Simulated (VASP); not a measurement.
# MgO in VASP: notebook

The runs below take MgO through single point, with PBE+D3(BJ), revPBE+D3(BJ).

All numbers are computed with VASP 6.6.1; they aren't measurements. Logs are shortened: lines on timing, memory, paths and dates and some standing lists are left out, and cuts for length are marked.

## Step 1: The cell of the first run

The cell holds a slab with vacuum, 2 atoms: a = 3.295 Å, b = 3.295 Å, c = 16.650 Å, α = 90.00°, β = 90.00°, γ = 120.00°.

## Step 2: Single point, PBE+D3(BJ)

The input, INCAR:

```
ALGO = Normal
DIPOL = 0.5 0.5 0.240
EDIFF = 1E-6
ENCUT = 520
GGA = PE
GGA_COMPAT = F
IDIPOL = 3
ISIF = 2
ISMEAR = 0
IVDW = 12
LASPH = T
LCHARG = F
LDIPOL = T
LREAL = F
LWAVE = F
NBANDS = 11
NELM = 120
NELMDL = -8
PREC = Accurate
SIGMA = 0.05
```

The input, KPOINTS:

```
k-points
0
Gamma
  9 9 1
```

The input, POSCAR:

```
MgO
1.0
    3.2945171183      0.0000000000      0.0000000000
   -1.6472585592      2.8531355176      0.0000000000
    0.0000000000      0.0000000000     16.6500000000
Mg O
1 1
Direct
    0.3333333333      0.6666666667      0.2402402402
    0.6666666667      0.3333333333      0.2402402402
```

Potentials or basis: VASP PAW PBE potentials, release 64 (Mg, O).

The run is started by

```console
$ cat potpaw_PBE.64/Mg/POTCAR potpaw_PBE.64/O/POTCAR > POTCAR
$ mpirun -np 1 vasp_std > vasp.out
```

OUTCAR:

```text
EDIFF = 1E-6
   ENCUT = 520
   GGA = PE
   ISIF = 2
   ISMEAR = 0
   IVDW = 12
   LASPH = T
   LREAL = F
   NELM = 120
   NELMDL = -8
   PREC = Accurate
 IVDW          = 12

 ion  position               nearest neighbor table
   1  0.333  0.667  0.240-   2 1.90   2 1.90   2 1.90
   2  0.667  0.333  0.240-   1 1.90   1 1.90   1 1.90

  LATTYP: Found a hexagonal cell.
 ALAT       =     3.2945171183
 C/A-ratio  =     5.0538514150

  Lattice vectors:

 A1 = (   3.2945171183,   0.0000000000,   0.0000000000)
 A2 = (  -1.6472585592,   2.8531355176,   0.0000000000)
 A3 = (   0.0000000000,   0.0000000000,  16.6500000000)

Analysis of symmetry for initial positions (statically):
=====================================================================
 Subroutine PRICEL returns:
 Original cell was already a primitive cell.

 Routine SETGRP: Setting up the symmetry group for a
 hexagonal supercell.

 Subroutine GETGRP returns: Found 12 space group operations
 (whereof  6 operations were pure point group operations)
 out of a pool of 24 trial point group operations.

The static configuration has the point symmetry C_3v.
 The point group associated with its full space group is D_3h.

Analysis of symmetry for dynamics (positions and initial velocities):
=====================================================================
 Subroutine PRICEL returns:
 Original cell was already a primitive cell.

 Routine SETGRP: Setting up the symmetry group for a
 hexagonal supercell.

 Subroutine GETGRP returns: Found 12 space group operations
 (whereof  6 operations were pure point group operations)
 out of a pool of 24 trial point group operations.

The dynamic configuration has the point symmetry C_3v.
 The point group associated with its full space group is D_3h.

 Subroutine INISYM returns: Found 12 space group operations
 (whereof  6 operations are pure point group operations),
 and found     1 'primitive' translations

----------------------------------------------------------------------------------------

                                     Primitive cell

  volume of cell :     156.5051

  direct lattice vectors                    reciprocal lattice vectors
     3.294517118  0.000000000  0.000000000     0.303534620  0.175245794  0.000000000
    -1.647258559  2.853135518  0.000000000     0.000000000  0.350491589  0.000000000
     0.000000000  0.000000000 16.650000000     0.000000000  0.000000000  0.060060060

  length of vectors
     3.294517118  3.294517118 16.650000000     0.350491589  0.350491589  0.060060060

  position of ions in fractional coordinates (direct lattice)
     0.333333333  0.666666667  0.240240240
     0.666666667  0.333333333  0.240240240

  ion indices of the primitive-cell ions
   primitive index   ion index
                 1           1
                 2           2

----------------------------------------------------------------------------------------

 KPOINTS: k-points

Automatic generation of k-mesh.
 Grid dimensions read from file:
 generate k-points for:    9    9    1

 Generating k-lattice:

  Cartesian coordinates                     Fractional coordinates (reciprocal lattice)
     0.033726069  0.019471755  0.000000000     0.111111111 -0.000000000  0.000000000
     0.000000000  0.038943510  0.000000000     0.000000000  0.111111111  0.000000000
     0.000000000  0.000000000  0.060060060     0.000000000  0.000000000  1.000000000

  Length of vectors
     0.038943510  0.038943510  0.060060060

  Shift w.r.t. Gamma in fractional coordinates (k-lattice)
     0.000000000  0.000000000  0.000000000

 Subroutine IBZKPT returns following result:
 ===========================================

 Found     12 irreducible k-points:

 Following reciprocal coordinates:
            Coordinates               Weight
  0.000000  0.000000  0.000000      1.000000
  0.111111 -0.000000  0.000000      6.000000
  0.222222 -0.000000  0.000000      6.000000
  0.333333 -0.000000  0.000000      6.000000
  0.444444 -0.000000  0.000000      6.000000
  0.111111  0.111111  0.000000      6.000000
  0.222222  0.111111  0.000000     12.000000
  0.333333  0.111111  0.000000     12.000000
  0.444444  0.111111  0.000000      6.000000
  0.222222  0.222222  0.000000      6.000000
  0.333333  0.222222  0.000000     12.000000
  0.333333  0.333333  0.000000      2.000000
   k-points           NKPTS =     12   k-points in BZ     NKDIM =     12   number of bands    NBANDS=     11
   number of dos      NEDOS =    301   number of ions     NIONS =      2
   total plane-waves  NPLWV =  98784
   dimension x,y,z NGX =    28 NGY =   28 NGZ =  126
   dimension x,y,z NGXF=    56 NGYF=   56 NGZF=  252
   ions per type =               1   1
   NGX,Y,Z   is equivalent  to a cutoff of  14.13, 14.13, 12.58 a.u.
   NGXF,Y,Z  is equivalent  to a cutoff of  28.26, 28.26, 25.16 a.u.
 SYSTEM =  unknown system
   PREC   = accura    normal or accurate (medium, high low for compatibility)
   ISTART =      0    job   : 0-new  1-cont  2-samecut
   ICHARG =      2    charge: 1-file 2-atom 10-const
   ISPIN  =      1    spin polarized calculation?
   LNONCOLLINEAR =      F non collinear calculations
   LSORBIT =      F    spin-orbit coupling
   LASPH  =      T    aspherical Exc in radial PAW
   ENCUT  =  520.0 eV  38.22 Ry    6.18 a.u.   6.13  6.13 30.96*2*pi/ulx,y,z
   NELM   =    120;   NELMIN=  2; NELMDL= -8     # of ELM steps
   EDIFF  = 0.1E-05   stopping-criterion for ELM
   LREAL  =      F    real-space projection
   EDIFFG = 0.1E-04   stopping-criterion for IOM
   NSW    =      0    number of steps for IOM
   IBRION =     -1    ionic relax: 0-MD 1-quasi-New 2-CG
   NFREE  =      0    steps in history (QN), initial steepest desc. (CG)
   ISIF   =      2    stress and relaxation
   ISYM   =      2    0-nonsym 1-usesym 2-fastsym
   POTIM  = 0.5000    time-step for ionic-motion
   TEBEG  =    0.0;   TEEND  =   0.0 temperature during run
   PSTRESS=    0.0 pullay stress
   NELECT =       8.0000    total number of electrons
   NUPDOWN=      -1.0000    fix difference up-down
   EMIN   =  10.00;   EMAX   =-10.00  energy-range for DOS
   EFERMI =   0.00;   METHOD = LEGACY
   ISMEAR =     0;   SIGMA  =   0.05  broadening in eV -4-tet -1-fermi 0-gaus
   EFERMI_NEDOS =   21; number of points for ismear=-14 and -15
   IALGO  =     38    algorithm
   IMIX   =      4    mixing-type and parameters
     AMIX     =   0.40;   BMIX     =  1.00
     AMIX_MAG =   1.60;   BMIX_MAG =  1.00
  volume/ion in A,a.u.               =      78.25       528.07
  Fermi-wavevector in a.u.,A,eV,Ry     =   0.607569  1.148138  5.022450  0.369140
  Thomas-Fermi vector in A             =   1.662079
   LORBIT       =      0    0 simple, 1 ext, 2 COOP (PROOUT), +10 PAW based schemes
   GGA     = PE    functional components
   LHFCALC =     F    Hartree Fock is set to
   AEXX    =    0.0000 exact exchange contribution
   IVDW    =    12    specifies the selected vdW correction
   LEPSILON=     F    determine dielectric tensor
   LRPA    =     F    only Hartree local field effects (RPA)
 non-spin polarized calculation
 Gauss-broadening in eV      SIGMA  =   0.05
  energy-cutoff  :      520.00
  volume of cell :      156.51
 maximum number of plane-waves:      4260
 NGX is ok and might be reduce to    28
   NGX = 13   NGY = 13   NGZ = 61

 dipolmoment           0.000000      0.000000      0.000403 electrons x Angstroem

 number of electron       8.0000000 magnetization

 dipolmoment           0.000000      0.000000     -0.000001 electrons x Angstroem

 Free energy of the ion-electron system (eV)
  ---------------------------------------------------
  ext. energy  EPLUGINS =         0.00000000
  ---------------------------------------------------
  free energy    TOTEN  =       -10.98160280 eV

  energy without entropy =      -10.98160280  energy(sigma->0) =      -10.98160280

 E-fermi :  -4.3210     XC(G=0):  -2.2339

 val. band max:       -4.5512634996   @ k =   0.3333   0.3333   0.0000
 cond. band min:      -1.1671433142   @ k =   0.0000   0.0000   0.0000
 fundamental gap:      3.3841201854
 Fermi energy:        -4.3210370177

 k-point     1 :       0.0000    0.0000    0.0000
  band No.  band energies     occupation
      1     -19.8989      2.00000
      2      -5.5081      2.00000
      3      -4.8782      2.00000
      4      -4.8782      2.00000
      5      -1.1671      0.00000
      6       0.5011      0.00000
      7       1.0616      0.00000
      8       2.3399      0.00000
      9       2.3510      0.00000
     10       4.8515      0.00000
     11       4.8680      0.00000

 k-point     2 :       0.1111   -0.0000    0.0000
  band No.  band energies     occupation
      1     -19.8527      2.00000
      2      -5.4191      2.00000
      3      -5.2020      2.00000
      4      -4.9060      2.00000
      5      -0.8009      0.00000
      6       0.6776      0.00000
      7       1.3042      0.00000
      8       2.5222      0.00000
      9       2.6172      0.00000
     10       5.0093      0.00000
     11       5.1235      0.00000

 k-point     3 :       0.2222   -0.0000    0.0000
  band No.  band energies     occupation
      1     -19.7335      2.00000
      2      -5.8655      2.00000
      3      -5.1827      2.00000
      4      -4.9748      2.00000
      5       0.0796      0.00000
      6       1.1881      0.00000
      7       2.0138      0.00000
      8       3.0677      0.00000
      9       3.3700      0.00000
     10       5.4770      0.00000
     11       5.8122      0.00000
[... 99 lines left out ...]
 k-point    11 :       0.3333    0.2222    0.0000
  band No.  band energies     occupation
      1     -19.4603      2.00000
      2      -6.5388      2.00000
      3      -5.6894      2.00000
      4      -4.6041      2.00000
      5       3.3598      0.00000
      6       3.3970      0.00000
      7       4.8200      0.00000
      8       5.3687      0.00000
      9       5.3956      0.00000
     10       6.1213      0.00000
     11       6.4465      0.00000

 k-point    12 :       0.3333    0.3333    0.0000
  band No.  band energies     occupation
      1     -19.4359      2.00000
      2      -6.2327      2.00000
      3      -6.1418      2.00000
      4      -4.5513      2.00000
      5       4.1133      0.00000
      6       4.4709      0.00000
      7       4.6214      0.00000
      8       4.9102      0.00000
      9       5.8618      0.00000
     10       6.5536      0.00000
     11       7.0777      0.00000

------------------------ aborting loop because EDIFF is reached ----------------------------------------

 vacuum level on the upper side and lower side of the slab       (xc-potential included)        -0.104        -0.105

 Edisp (eV)   -0.16073

 E8    (eV) :    -0.0669

  FORCE on cell =-STRESS in cart. coord.  units (eV):
  Direction    XX          YY          ZZ          XY          YZ          ZX
  --------------------------------------------------------------------------------------
  -------------------------------------------------------------------------------------
  Total      -0.04032    -0.04032    -0.02318     0.00000     0.00000     0.00000
  in kB      -0.41281    -0.41281    -0.23728     0.00000     0.00000     0.00000
  external pressure =       -0.35 kB  Pullay stress =        0.00 kB

 VOLUME and BASIS-vectors are now :
 -----------------------------------------------------------------------------
  energy-cutoff  :      520.00
  volume of cell :      156.51
      direct lattice vectors                 reciprocal lattice vectors
     3.294517118  0.000000000  0.000000000     0.303534620  0.175245794  0.000000000
    -1.647258559  2.853135518  0.000000000     0.000000000  0.350491589  0.000000000
     0.000000000  0.000000000 16.650000000     0.000000000  0.000000000  0.060060060

 POSITION                                       TOTAL-FORCE (eV/Angst)
 -----------------------------------------------------------------------------------
     -0.00000      1.90209      4.00000         0.000000     -0.000000      0.000000
      1.64726      0.95105      4.00000        -0.000000      0.000000      0.000000
 -----------------------------------------------------------------------------------
    total drift:                               -0.000000      0.000000     -0.000014

  FREE ENERGIE OF THE ION-ELECTRON SYSTEM (eV)
  ---------------------------------------------------
  free  energy   TOTEN  =       -11.1423350268 eV

  energy  without entropy=      -11.1423350268  energy(sigma->0) =      -11.14233503

 vacuum level on the upper side and lower side of the slab         0.943         0.944
```

It took 19 s on 1 thread of Intel Xeon 6975P-C (Granite Rapids), shared host; peak memory 0.3 GiB.

What came out:

- Free energy: -11.1423 eV
- Band gap on the k mesh: 3.38 eV, indirect (least direct gap 3.71 eV)
- Dispersion energy per atom: -0.080 eV

## Step 3: Single point, revPBE+D3(BJ)

This run uses another cell than the first one, of 82.25 Å³/atom, 1.051 times its volume.

The input, INCAR:

```
ALGO = Normal ; DIPOL = 0.5 0.5 0.257
EDIFF = 1E-6 ; ENCUT = 520
GGA = RE ; GGA_COMPAT = F
IDIPOL = 3 ; ISIF = 2
ISMEAR = 0 ; IVDW = 12
LASPH = T ; LCHARG = F
LDIPOL = T ; LREAL = F
LWAVE = F ; NBANDS = 11
NELM = 120 ; NELMDL = -8
PREC = Accurate ; SIGMA = 0.05
```

KPOINTS is that of step 2.

The input, POSCAR:

```
MgO
1.0
    3.2945170974      0.0000000000      0.0000000000
   -1.6472585487      2.8531354995      0.0000000000
    0.0000000000      0.0000000000     17.5000000000
Mg O
1 1
Direct
    0.3333333333      0.6666666667      0.2571428571
    0.6666666667      0.3333333333      0.2571428571
```

Potentials or basis: VASP PAW PBE potentials, release 64 (Mg, O).

The run is started by

```console
$ cat potpaw_PBE.64/Mg/POTCAR potpaw_PBE.64/O/POTCAR > POTCAR
$ mpirun -np 1 vasp_std > vasp.out
```

It took 64 s on 1 thread of Intel Xeon Platinum 8488C (Sapphire Rapids), shared host; peak memory 0.31 GiB.

It converged, with:

* Free energy: -10.8824 eV
* Band gap on the k mesh: 3.44 eV, indirect (least direct gap 3.76 eV)
* Dispersion energy per atom: -0.166 eV

Levels at points of the mesh, in eV from the valence-band top:
```tsv
k point	band 2	band 3	band 4	band 5	band 6	band 7
(0.00, 0.00, 0.00)	-0.94	-0.32	-0.32	3.44	4.91	5.42
```

Caveat: the PAW data sets were made with another functional, which shifts forces and pressure a little.
